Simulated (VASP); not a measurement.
# HfZrSe3 (P3m1) in VASP: further runs, part 2 of 2

VASP 6.6.1. The steps go on from the part before.

## 3. Single point, PBE

This run uses another cell than the first one, of 25.57 Å³/atom.

File INCAR:

```
PREC = Accurate ; ENCUT = 500
EDIFF = 1E-6 ; ISMEAR = 0
SIGMA = 0.1 ; LREAL = False
LASPH = True ; NELM = 120
ALGO = Normal ; ISIF = 2
LWAVE = False ; LCHARG = True
GGA = PE ; LELF = True
LVHAR = True ; NBANDS = 28
GGA_COMPAT = False
```

File KPOINTS:

```
Automatic mesh
0
Gamma
  6 6 2
```

File POSCAR:

```
HfZrSe3
1.0
    3.8622090614      0.0000000000      0.0000000000
   -1.9311045307      3.3447711619      0.0000000000
    0.0000000000      0.0000000000      9.8983231354
Zr Hf Se
1 1 3
Direct
    0.3333333333      0.6666666667      0.4857588042
    0.0000000000      0.0000000000      0.1667541570
    0.3333333333      0.6666666667      0.0161769748
    0.6666666667      0.3333333333      0.3231745340
    0.0000000000      0.0000000000      0.6381355301
```

Potentials or basis: VASP PAW PBE potentials, release 64 (Zr_sv, Hf_pv, Se).

Command:

```
> cat potpaw_PBE.64/Zr_sv/POTCAR potpaw_PBE.64/Hf_pv/POTCAR potpaw_PBE.64/Se/POTCAR > POTCAR
> mpirun -np 1 vasp_std > vasp.out
```

OUTCAR:

```text
PREC = Accurate
   ENCUT = 500
   EDIFF = 1E-6
   ISMEAR = 0
   LREAL = False
   LASPH = True
   NELM = 120
   ISIF = 2
   GGA = PE

 ion  position               nearest neighbor table
   1  0.333  0.667  0.486-   5 2.69   5 2.69   5 2.69   4 2.75   4 2.75   4 2.75   2 3.87   2 3.87
                             2 3.87
   2  0.000  0.000  0.167-   3 2.68   3 2.68   3 2.68   4 2.71   4 2.71   4 2.71   1 3.87   1 3.87
                             1 3.87
   3  0.333  0.667  0.016-   2 2.68   2 2.68   2 2.68
   4  0.667  0.333  0.323-   2 2.71   2 2.71   2 2.71   1 2.75   1 2.75   1 2.75
   5  0.000  0.000  0.638-   1 2.69   1 2.69   1 2.69

  LATTYP: Found a hexagonal cell.
 ALAT       =     3.8622090614
 C/A-ratio  =     2.5628657015

  Lattice vectors:

 A1 = (   3.8622090614,   0.0000000000,   0.0000000000)
 A2 = (  -1.9311045307,   3.3447711619,   0.0000000000)
 A3 = (   0.0000000000,   0.0000000000,   9.8983231354)

Analysis of symmetry for initial positions (statically):
=====================================================================
 Subroutine PRICEL returns:
 Original cell was already a primitive cell.

 Routine SETGRP: Setting up the symmetry group for a
 hexagonal supercell.

 Subroutine GETGRP returns: Found  6 space group operations
 (whereof  6 operations were pure point group operations)
 out of a pool of 24 trial point group operations.

The static configuration has the point symmetry C_3v.

Analysis of symmetry for dynamics (positions and initial velocities):
=====================================================================
 Subroutine PRICEL returns:
 Original cell was already a primitive cell.

 Routine SETGRP: Setting up the symmetry group for a
 hexagonal supercell.

 Subroutine GETGRP returns: Found  6 space group operations
 (whereof  6 operations were pure point group operations)
 out of a pool of 24 trial point group operations.

The dynamic configuration has the point symmetry C_3v.

 Subroutine INISYM returns: Found  6 space group operations
 (whereof  6 operations are pure point group operations),
 and found     1 'primitive' translations

----------------------------------------------------------------------------------------

                                     Primitive cell

  volume of cell :     127.8686

  direct lattice vectors                    reciprocal lattice vectors
     3.862209061  0.000000000  0.000000000     0.258919179  0.149487058  0.000000000
    -1.931104531  3.344771162  0.000000000     0.000000000  0.298974116  0.000000000
     0.000000000  0.000000000  9.898323135     0.000000000  0.000000000  0.101027213

  length of vectors
     3.862209061  3.862209061  9.898323135     0.298974116  0.298974116  0.101027213

  position of ions in fractional coordinates (direct lattice)
     0.333333333  0.666666667  0.485758804
     0.000000000  0.000000000  0.166754157
     0.333333333  0.666666667  0.016176975
     0.666666667  0.333333333  0.323174534
     0.000000000  0.000000000  0.638135530

  ion indices of the primitive-cell ions
   primitive index   ion index
                 1           1
                 2           2
                 3           3
[... 33 lines left out ...]
  0.333333 -0.000000  0.000000      6.000000
  0.500000  0.000000  0.000000      3.000000
  0.166667  0.166667  0.000000      6.000000
  0.333333  0.166667  0.000000     12.000000
  0.333333  0.333333  0.000000      2.000000
  0.000000  0.000000  0.500000      1.000000
  0.166667  0.000000  0.500000      6.000000
  0.333333 -0.000000  0.500000      6.000000
  0.500000  0.000000  0.500000      3.000000
  0.166667  0.166667  0.500000      6.000000
  0.333333  0.166667  0.500000     12.000000
  0.333333  0.333333  0.500000      2.000000
   k-points           NKPTS =     14   k-points in BZ     NKDIM =     14   number of bands    NBANDS=     28
   number of dos      NEDOS =    301   number of ions     NIONS =      5
   total plane-waves  NPLWV =  56448
   dimension x,y,z NGX =    28 NGY =   28 NGZ =   72
   dimension x,y,z NGXF=    56 NGYF=   56 NGZF=  144
   ions per type =               1   1   3
   NGX,Y,Z   is equivalent  to a cutoff of  12.05, 12.05, 12.09 a.u.
   NGXF,Y,Z  is equivalent  to a cutoff of  24.10, 24.10, 24.19 a.u.
 SYSTEM =  unknown system
   PREC   = accura    normal or accurate (medium, high low for compatibility)
   ISTART =      0    job   : 0-new  1-cont  2-samecut
   ICHARG =      2    charge: 1-file 2-atom 10-const
   ISPIN  =      1    spin polarized calculation?
   LNONCOLLINEAR =      F non collinear calculations
   LSORBIT =      F    spin-orbit coupling
   LASPH  =      T    aspherical Exc in radial PAW
   ENCUT  =  500.0 eV  36.75 Ry    6.06 a.u.   7.04  7.04 18.05*2*pi/ulx,y,z
   NELM   =    120;   NELMIN=  2; NELMDL= -5     # of ELM steps
   EDIFF  = 0.1E-05   stopping-criterion for ELM
   LREAL  =      F    real-space projection
   EDIFFG = 0.1E-04   stopping-criterion for IOM
   NSW    =      0    number of steps for IOM
   IBRION =     -1    ionic relax: 0-MD 1-quasi-New 2-CG
   NFREE  =      0    steps in history (QN), initial steepest desc. (CG)
   ISIF   =      2    stress and relaxation
   ISYM   =      2    0-nonsym 1-usesym 2-fastsym
   POTIM  = 0.5000    time-step for ionic-motion
   TEBEG  =    0.0;   TEEND  =   0.0 temperature during run
   PSTRESS=    0.0 pullay stress
   NELECT =      40.0000    total number of electrons
   NUPDOWN=      -1.0000    fix difference up-down
   EMIN   =  10.00;   EMAX   =-10.00  energy-range for DOS
   EFERMI =   0.00;   METHOD = LEGACY
   ISMEAR =     0;   SIGMA  =   0.10  broadening in eV -4-tet -1-fermi 0-gaus
   EFERMI_NEDOS =   21; number of points for ismear=-14 and -15
   IALGO  =     38    algorithm
   IMIX   =      4    mixing-type and parameters
     AMIX     =   0.40;   BMIX     =  1.00
     AMIX_MAG =   1.60;   BMIX_MAG =  1.00
  volume/ion in A,a.u.               =      25.57       172.58
  Fermi-wavevector in a.u.,A,eV,Ry     =   1.111323  2.100096 16.803717  1.235038
  Thomas-Fermi vector in A             =   2.247885
   LORBIT       =      0    0 simple, 1 ext, 2 COOP (PROOUT), +10 PAW based schemes
   GGA     = PE    functional components
   LHFCALC =     F    Hartree Fock is set to
   AEXX    =    0.0000 exact exchange contribution
   IVDW    =     0    specifies the selected vdW correction
   LEPSILON=     F    determine dielectric tensor
   LRPA    =     F    only Hartree local field effects (RPA)
 non-spin polarized calculation
 Gauss-broadening in eV      SIGMA  =   0.10
  energy-cutoff  :      500.00
  volume of cell :      127.87
 maximum number of plane-waves:      3270
   NGX = 15   NGY = 15   NGZ = 37

 number of electron      39.9999998 magnetization

 Free energy of the ion-electron system (eV)
  ---------------------------------------------------
  ext. energy  EPLUGINS =         0.00000000
  ---------------------------------------------------
  free energy    TOTEN  =       -35.03961899 eV

  energy without entropy =      -35.03709838  energy(sigma->0) =      -35.03835868

 E-fermi :   4.8251     XC(G=0):  -9.4647

 val. band max:        4.7555859933   @ k =   0.0000   0.0000   0.5000
 cond. band min:       4.9394849996   @ k =   0.1667   0.1667   0.5000
 fundamental gap:      0.1838990063
 Fermi energy:         4.8251440220

 k-point     1 :       0.0000    0.0000    0.0000
  band No.  band energies     occupation
      1     -45.1702      2.00000
      2     -27.2041      2.00000
      3     -27.1950      2.00000
      4     -27.1950      2.00000
      5     -23.2291      2.00000
      6     -23.1669      2.00000
[... 423 lines left out ...]
     27       7.9147      0.00000
     28       7.9210      0.00000

------------------------ aborting loop because EDIFF is reached ----------------------------------------

  FORCE on cell =-STRESS in cart. coord.  units (eV):
  Direction    XX          YY          ZZ          XY          YZ          ZX
  --------------------------------------------------------------------------------------
  -------------------------------------------------------------------------------------
  Total       -0.4150218     -0.4150218      0.3549970     -0.0000000      0.0000000      0.0000000
  in kB       -5.2001715     -5.2001715      4.4480689     -0.0000000      0.0000000      0.0000000
  external PRESSURE =      -1.9840914 kB  Pullay stress =       0.0000000 kB

 VOLUME and BASIS-vectors are now :
 -----------------------------------------------------------------------------
  energy-cutoff  :      500.00
  volume of cell :      127.87
      direct lattice vectors                 reciprocal lattice vectors
     3.862209061  0.000000000  0.000000000     0.258919179  0.149487058  0.000000000
    -1.931104531  3.344771162  0.000000000     0.000000000  0.298974116  0.000000000
     0.000000000  0.000000000  9.898323135     0.000000000  0.000000000  0.101027213

 POSITION                                       TOTAL-FORCE (eV/Angst)
 -----------------------------------------------------------------------------------
     -0.00000      2.22985      4.80820        -0.000000      0.000000     -0.267913
      0.00000      0.00000      1.65059         0.000000     -0.000000      0.205258
     -0.00000      2.22985      0.16012         0.000000     -0.000000     -0.126156
      1.93110      1.11492      3.19889         0.000000      0.000000     -0.019578
      0.00000      0.00000      6.31647         0.000000      0.000000      0.208389
 -----------------------------------------------------------------------------------
    total drift:                                0.000000     -0.000000     -0.000099

  FREE ENERGIE OF THE ION-ELECTRON SYSTEM (eV)
  ---------------------------------------------------
  free  energy   TOTEN  =       -35.0396189852 eV

  energy  without entropy=      -35.0370983797  energy(sigma->0) =      -35.03835868
```

stdout:

```text
POSCAR found type information on POSCAR ZrHfSe
 POSCAR found :  3 types and       5 ions
 scaLAPACK will be used
 LDA part: xc-table for (Slater+PW92), standard interpolation
 POSCAR, INCAR and KPOINTS ok, starting setup
 FFT: planning ... GRIDC
 FFT: planning ... GRID_SOFT
 FFT: planning ... GRID
 WAVECAR not read
 entering main loop
```

It took 66 s on 1 thread of Intel Xeon 8481C, shared host; peak memory 0.25 GiB.

Results:

```
Free energy            : -35.0396 eV
Pressure               : -0.2 GPa
Largest force          : 0.268 eV/Å
Band gap on the k mesh : zero (bands 20 and 21 overlap by 0.97 eV)
```

Forces on the atoms (eV/Å):
```
Zr   0.000  0.000 -0.268
Hf   0.000  0.000  0.205
Se   0.000  0.000 -0.126
Se   0.000  0.000 -0.020
Se   0.000  0.000  0.208
```

Caveat: spin-orbit coupling is left out, which moves the levels of the heavy elements; this functional lacks dispersion, which binds layers or chains, so the pressure and a relaxed spacing across them are unreliable.

## 4. Relaxation of cell and atoms, PBE

This run uses another cell than the first one, of 23.10 Å³/atom.

File INCAR:

```
  PREC = Accurate
  ENCUT = 500
  EDIFF = 1E-7
  ISMEAR = 0
  SIGMA = 0.15
  LREAL = False
  LASPH = True
  NELM = 120
  ALGO = Normal
  ISIF = 3
  LWAVE = False
  LCHARG = False
  GGA = PE
  IBRION = 2
  NSW = 36
  EDIFFG = -0.08
  GGA_COMPAT = False
  NELMIN = 4
```

File KPOINTS:

```
regular mesh
0
Gamma
  4 4 2
```

File POSCAR:

```
HfZrSe3
1.0
    3.7000000000      0.0000000000      0.0000000000
   -1.8500000000      3.2042939900      0.0000000000
    0.0000000000      0.0000000000      9.7400000000
Zr Hf Se
1 1 3
Direct
    0.3333333300      0.6666666700      0.4800000000
    0.0000000000      0.0000000000      0.1550000000
    0.3333333300      0.6666666700      0.0000000000
    0.6666666700      0.3333333300      0.3100000000
    0.6666666700      0.3333333300      0.6500000000
```

Potentials or basis: VASP PAW PBE potentials, release 64 (Zr_sv, Hf_pv, Se).

Command:

```
> cat potpaw_PBE.64/Zr_sv/POTCAR potpaw_PBE.64/Hf_pv/POTCAR potpaw_PBE.64/Se/POTCAR > POTCAR
> mpirun -np 1 vasp_std > vasp.out
```

OUTCAR:

```text
PREC = Accurate
   ENCUT = 500
   EDIFF = 1E-7
   ISMEAR = 0
   LREAL = False
   LASPH = True
   NELM = 120
   ISIF = 3
   GGA = PE
   IBRION = 2
   NSW = 36
   EDIFFG = -0.08
   NELMIN = 4

 ion  position               nearest neighbor table
   1  0.333  0.667  0.480-   4 2.70   5 2.70   4 2.70   5 2.70   4 2.70   5 2.70   2 3.82   2 3.82
                             2 3.82
   2  0.000  0.000  0.155-   3 2.62   4 2.62   3 2.62   4 2.62   4 2.62   3 2.62   1 3.82   1 3.82
                             1 3.82
   3  0.333  0.667  0.000-   2 2.62   2 2.62   2 2.62
   4  0.667  0.333  0.310-   2 2.62   2 2.62   2 2.62   1 2.70   1 2.70   1 2.70
   5  0.667  0.333  0.650-   1 2.70   1 2.70   1 2.70

  LATTYP: Found a hexagonal cell.
 ALAT       =     3.7000000000
 C/A-ratio  =     2.6324324324

  Lattice vectors:

 A1 = (   3.7000000000,   0.0000000000,   0.0000000000)
 A2 = (  -1.8500000000,   3.2042939900,   0.0000000000)
 A3 = (   0.0000000000,   0.0000000000,   9.7400000000)

Analysis of symmetry for initial positions (statically):
=====================================================================
 Subroutine PRICEL returns:
 Original cell was already a primitive cell.

 Routine SETGRP: Setting up the symmetry group for a
 hexagonal supercell.
[... 127 lines left out ...]
     AMIX     =   0.40;   BMIX     =  1.00
     AMIX_MAG =   1.60;   BMIX_MAG =  1.00
  volume/ion in A,a.u.               =      23.10       155.85
  Fermi-wavevector in a.u.,A,eV,Ry     =   1.149733  2.172681 17.985363  1.321887
  Thomas-Fermi vector in A             =   2.286401
   LORBIT       =      0    0 simple, 1 ext, 2 COOP (PROOUT), +10 PAW based schemes
   GGA     = PE    functional components
   LHFCALC =     F    Hartree Fock is set to
   AEXX    =    0.0000 exact exchange contribution
   IVDW    =     0    specifies the selected vdW correction
   LEPSILON=     F    determine dielectric tensor
   LRPA    =     F    only Hartree local field effects (RPA)
 conjugate gradient relaxation of ions
 non-spin polarized calculation
 Gauss-broadening in eV      SIGMA  =   0.15
  energy-cutoff  :      500.00
  volume of cell :      115.48
 maximum number of plane-waves:      2952
 NGX is ok and might be reduce to    28

--------------------------------------- Ionic step        1  -------------------------------------------

 number of electron      39.9999999 magnetization

 Free energy of the ion-electron system (eV)
  ---------------------------------------------------
  ext. energy  EPLUGINS =         0.00000000
  ---------------------------------------------------
  free energy    TOTEN  =       -34.87764137 eV

  energy without entropy =      -34.86749294  energy(sigma->0) =      -34.87256716

 E-fermi :   5.7152     XC(G=0): -10.0124

 val. band max:        5.5147567735   @ k =   0.0000   0.0000   0.0000
 cond. band min:       5.7963174036   @ k =   0.0000   0.0000   0.0000
 fundamental gap:      0.2815606301
 Fermi energy:         5.7151909000
[... 631 lines left out ...]
--------------------------------------- Ionic step        6  -------------------------------------------

 number of electron      40.0000000 magnetization

 Free energy of the ion-electron system (eV)
  ---------------------------------------------------
  ext. energy  EPLUGINS =         0.00000000
  ---------------------------------------------------
  free energy    TOTEN  =       -35.03989554 eV

  energy without entropy =      -35.02537999  energy(sigma->0) =      -35.03263777

 E-fermi :   5.2674     XC(G=0):  -9.7481

 val. band max:        5.1245782936   @ k =   0.0000   0.0000   0.0000
 cond. band min:       5.3864519917   @ k =   0.0000   0.0000   0.5000
 fundamental gap:      0.2618736982
 Fermi energy:         5.2673880667
[... 246 lines left out ...]
  FREE ENERGIE OF THE ION-ELECTRON SYSTEM (eV)
  ---------------------------------------------------
  free  energy   TOTEN  =       -35.0398955440 eV

  energy  without entropy=      -35.0253799894  energy(sigma->0) =      -35.03263777

 reached required accuracy - stopping structural energy minimisation
```

OSZICAR:

```text
N       E                     dE             d eps       ncg     rms          rms(c)
DAV:   1     0.285931887879E+03    0.28593E+03   -0.20329E+04   384   0.150E+03
DAV:   2    -0.119674865444E+02   -0.29790E+03   -0.29534E+03   448   0.363E+02
DAV:   3    -0.357219790772E+02   -0.23754E+02   -0.23593E+02   640   0.801E+01
[... 74 lines left out ...]
DAV:   6    -0.350398915914E+02    0.49210E-05   -0.78090E-05   528   0.383E-02    0.225E-02
DAV:   7    -0.350398946559E+02   -0.30644E-05   -0.92889E-06   536   0.152E-02    0.630E-03
DAV:   8    -0.350398953180E+02   -0.66211E-06   -0.12181E-06   488   0.538E-03    0.168E-03
DAV:   9    -0.350398954677E+02   -0.14974E-06   -0.20869E-07   448   0.231E-03    0.801E-04
DAV:  10    -0.350398955440E+02   -0.76294E-07   -0.10458E-07   400   0.170E-03
   6 F= -.35039896E+02 E0= -.35032638E+02  d E =-.393126E-02
```

CONTCAR:

```text
HfZrSe3
   1.00000000000000
     3.7607814085490450   -0.0000000000000000   -0.0000000000000000
    -1.8803907042745225    3.2569322336866100    0.0000000000000000
     0.0000000000000000   -0.0000000000000000    9.9947435211710740
  Zr              Hf              Se
     1     1     3
Direct
     0.3333333300000021    0.6666666699999979    0.4852245928730126
     0.0000000000000000    1.0000000000000000    0.1527718350273412
     0.3333333300000021    0.6666666699999979    0.9964521307327232
     0.6666666699999979    0.3333333300000021    0.3145434998117118
     0.6666666699999979    0.3333333300000021    0.6460079415552100

  0.00000000E+00  0.00000000E+00  0.00000000E+00
  0.00000000E+00  0.00000000E+00  0.00000000E+00
  0.00000000E+00  0.00000000E+00  0.00000000E+00
  0.00000000E+00  0.00000000E+00  0.00000000E+00
  0.00000000E+00  0.00000000E+00  0.00000000E+00
```

It took 4.7 min on 1 thread of Intel Xeon 8481C, shared host; peak memory 0.24 GiB.

What came out:

```yaml
Free_energy: -35.0399 eV
Relaxed_volume: 24.48 Å³/atom
Relaxed_cell: a = 3.761 Å, b = 3.761 Å, c = 9.995 Å, α = 90.00°, β = 90.00°, γ = 120.00°
Space_group_after_relaxing_to_0.1_Å: P3m1 (No. 156)
Energy_gained_by_relaxing: 32.5 meV/atom
Ionic_steps: 6
Pressure_after_relaxing: 0.0 GPa
Largest_force_after_relaxing: 0.023 eV/Å
Band_gap_on_the_k_mesh: 0.02 eV (least direct gap 0.03 eV)
```

Forces in eV/Å, atoms in the order of the input:
```
Zr   0.000  0.000  0.020
Hf   0.000  0.000 -0.023
Se   0.000  0.000  0.003
Se   0.000  0.000 -0.017
Se   0.000  0.000  0.018
```

The path:
| step | energy change (eV) | largest force (eV/Å) | pressure (GPa) | volume (Å³) |
| --- | --- | --- | --- | --- |
| 1 | 0.0000 | 1.0251 | 5.64 | 115.48 |
| 2 | -0.0011 | 0.9880 | -5.12 | 129.60 |
| 3 | -0.1330 | 0.5534 | -0.39 | 122.25 |
| 4 | -0.1556 | 0.1765 | -0.14 | 122.36 |
| 5 | -0.1583 | 0.0460 | 0.00 | 122.42 |
| 6 | -0.1623 | 0.0232 | -0.02 | 122.42 |

Final structure:
```
Zr Hf Se
1.0
     3.76078    0.00000    0.00000
    -1.88039    3.25693    0.00000
     0.00000    0.00000    9.99474
Zr Hf Se
1 1 3
Direct
  0.33333 0.66667 0.48522
  0.00000 0.00000 0.15277
  0.33333 0.66667 0.99645
  0.66667 0.33333 0.31454
  0.66667 0.33333 0.64601
```

Caveat: the k points lie up to 0.48 Å⁻¹ apart in the final cell; the smearing spreads over this small gap; spin-orbit coupling is left out, which moves the levels of the heavy elements; this functional lacks dispersion, which binds layers or chains, so the pressure and a relaxed spacing across them are unreliable.

## 5. Overview

| task | cell | k mesh | smearing | gap on the mesh (eV) | pressure (GPa) | largest force (eV/Å) |
| --- | --- | --- | --- | --- | --- | --- |
| single point | a = 3.750, b = 3.750, c = 10.125 Å, angles 90.0, 90.0, 120.0°, 5 atoms, atomic positions A | 6 × 6 × 2 | gaussian 0.1 eV | none | 0.2 | 0.31 |
| single point | a = 3.862, b = 3.862, c = 9.898 Å, angles 90.0, 90.0, 120.0°, 5 atoms, atomic positions B | 6 × 6 × 2 | gaussian 0.1 eV | none | -0.2 | 0.27 |
| relaxation of cell and atoms | relaxed from a = 3.700, b = 3.700, c = 9.740 Å, angles 90.0, 90.0, 120.0°, 5 atoms, atomic positions C | 4 × 4 × 2 | gaussian 0.15 eV | 0.02 | 0.0 | 0.02 |

Alike in all rows: level PBE; potentials or basis VASP PAW PBE potentials, release 64 (Zr_sv, Hf_pv, Se); no spin polarisation; cutoff (eV) 500.

Caveats: some runs use coarse meshes; spin-orbit coupling is left out, which moves the levels of the heavy elements; this functional lacks dispersion, which binds layers or chains, so the pressure and a relaxed spacing across them are unreliable; the smearing spreads over this small gap (at least some runs).

Total energies depend on the potentials used, so only differences within one code and one set of settings carry meaning.

The gap in the log of VASP goes by the Fermi energy; the results here count the filled bands.